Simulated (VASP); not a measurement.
Cd:

```
Cd
1.0
     3.13000    0.00000    0.00000
    -1.56500    2.71066    0.00000
     0.00000    0.00000    5.11129
Cd
2
Cartesian
  0.0000 1.8071 1.2778
  1.5650 0.9036 3.8335
```

| Quantity | Value |
| --- | --- |
| Program | VASP 6.6.1 |
| Task | relaxation of cell and atoms |
| Functional | PBEsol |
| Potentials or basis | VASP PAW PBE potentials, release 64 (Cd) |
| Cutoff | 500 eV |
| k mesh | 9 × 9 × 5 |
| Occupations | methfessel-paxton, width 0.05 eV |
| Spin | no spin polarisation |

At the start: pressure -1.8 GPa; volume 21.68 Å³/atom.

Q: How do energy, volume and symmetry change on relaxing?

A: Over 8 steps the energy falls by 7.6 meV/atom and the volume is 20.75 Å³/atom (-4.3 %); space group P6_3/mmc (No. 194, to 0.1 Å) before and after.

Step by step:
```tsv
step	energy change (eV)	largest force (eV/Å)	pressure (GPa)	volume (Å³)
1	0.0000	0.0000	-1.78	43.37
2	-0.0123	0.0000	-0.16	41.87
3	-0.0126	0.0000	0.02	41.64
4	-0.0129	0.0000	0.46	41.17
5	-0.0129	0.0000	0.24	41.36
6	-0.0129	0.0000	0.30	41.31
7	-0.0147	0.0000	0.06	41.42
8	-0.0151	0.0000	0.00	41.50
```

Final structure:
```
Cd
1.0
     3.04922    0.00000    0.00000
    -1.52461    2.64070    0.00000
     0.00000    0.00000    5.15380
Cd
2
Direct
  0.33333 0.66667 0.25000
  0.66667 0.33333 0.75000
```

Caveat: the PAW data sets were made with another functional, which shifts forces and pressure a little.

Cost: the PBEsol cell relaxation behind this (2 atoms in its input) took 2.6 min (wall time) on one MPI rank of AMD EPYC (Zen 3). Command: `mpirun -np 1 vasp_std > vasp.out`. The host was shared with other jobs.
